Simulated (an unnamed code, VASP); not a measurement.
**WSeS in VASP and in the unnamed code**

INCAR

```
SYSTEM = WSeS
PREC     = Accurate       ! precision mode
ENCUT    = 400            ! plane-wave cutoff, eV
EDIFF    = 1E-6           ! SCF threshold, eV
ISMEAR   = 0              ! smearing method
SIGMA    = 0.04           ! smearing width, eV
LREAL    = .False.        ! projectors in reciprocal space
LASPH    = .True.         ! aspherical terms in the spheres
NELM     = 120            ! most SCF steps
ALGO     = Normal         ! electronic algorithm
ISIF     = 2              ! what is computed and relaxed
LWAVE    = .False.        ! write WAVECAR
LCHARG   = .False.        ! write CHGCAR
LDIPOL   = .True.       
IDIPOL   = 3            
DIPOL    = 0.5 0.5 0.622
GGA      = PS             ! functional
IVDW     = 13             ! dispersion correction
NBANDS   = 20             ! bands
GGA_COMPAT= .False.      
NELMDL   = -8
```

File KPOINTS:

```
regular mesh
0
Gamma
  12 12 1
  0 0 0
```

File POSCAR:

```
WSeS
1.0
    3.1251710999      0.0000000000      0.0000000000
   -1.5625855500      2.7064775637      0.0000000000
    0.0000000000      0.0000000000     24.5200000000
S W Se
1 1 1
Direct
    0.3333333333      0.6666666667      0.5555081430
    0.6666666667      0.3333333333      0.6192159094
    0.3333333333      0.6666666667      0.6899909927
```

Input for the unnamed code:

```yaml
crystal:
  lattice:
    - [3.1251710999, 0.0, 0.0]
    - [-1.56258555, 2.7064775637, 0.0]
    - [0.0, 0.0, 24.52]
  atoms:
    - { symbol: S, position: [0.3333333333, 0.6666666667, 0.555508143] }
    - { symbol: W, position: [0.6666666667, 0.3333333333, 0.6192159094] }
    - { symbol: Se, position: [0.3333333333, 0.6666666667, 0.6899909927] }
basis:
  ecutwfc: 420
kpoints:
  mp_grid: { grid: [12, 12, 1] }
hamiltonian:
  xc: pbesol
  dispersion: d4
  pseudopotentials: { kind: paw, paw: { folder: soft_1 } }
scf:
  occupations: { method: gaussian, width: 0.04 }
  n_extra_bands: 7
  max_iter: 160
output:
  forces: true
  eigenvalues: true
  write_density: true
  write_potential: true
  elf: true
  volumetric_format: npy
efield:
  axis: 3
  dipole_correction: true
```

Alike in both runs: task single point; functional PBEsol; dispersion D4; k mesh 12 × 12 × 1; occupations gaussian, width 0.04 eV; no spin polarisation.

|  | VASP | unnamed code |
| --- | --- | --- |
| version | VASP 6.6.1 | unnamed code |
| potentials or method | VASP PAW PBE potentials, release 64 (S, W_sv, Se), cutoff 400 eV | scalar-relativistic, plane waves, PAW |
| valence electrons in the cell | 26 | 36 |

|  | VASP | unnamed code | unnamed code less VASP |
| --- | --- | --- | --- |
| gap on the k mesh at the Fermi level (eV) | 1.69 | 1.69 | -0.001 |
| least direct gap on the mesh (eV) | 2.22 | 2.22 | +0.001 |
| rms of the force components (eV/Å) | 0.032 | 0.005 | -0.0271 |

VASP's potentials were made for PBE, not for PBEsol, and the unnamed code warns of the same on its side. Atom by atom the forces differ by 0.027 eV/Å (rms over components). VASP's potentials hold 26 valence electrons a cell and the unnamed code's 36, so a difference there can come from the potentials and not from the codes.

Spin-orbit coupling is off throughout.

How long it took:

- unnamed code: 4.8 s of wall time on 2 threads of an Intel Xeon Platinum 8488C (Sapphire Rapids), started by `dft run input.yaml --threads 2 --pin off --max-ram 5120MiB --backend cpu --events-out ev --progress --plain --runs-dir out`.

Each run was timed once on a shared host, so it is rough. A run may also have computed things that aren't shown. The unnamed code was a development build.
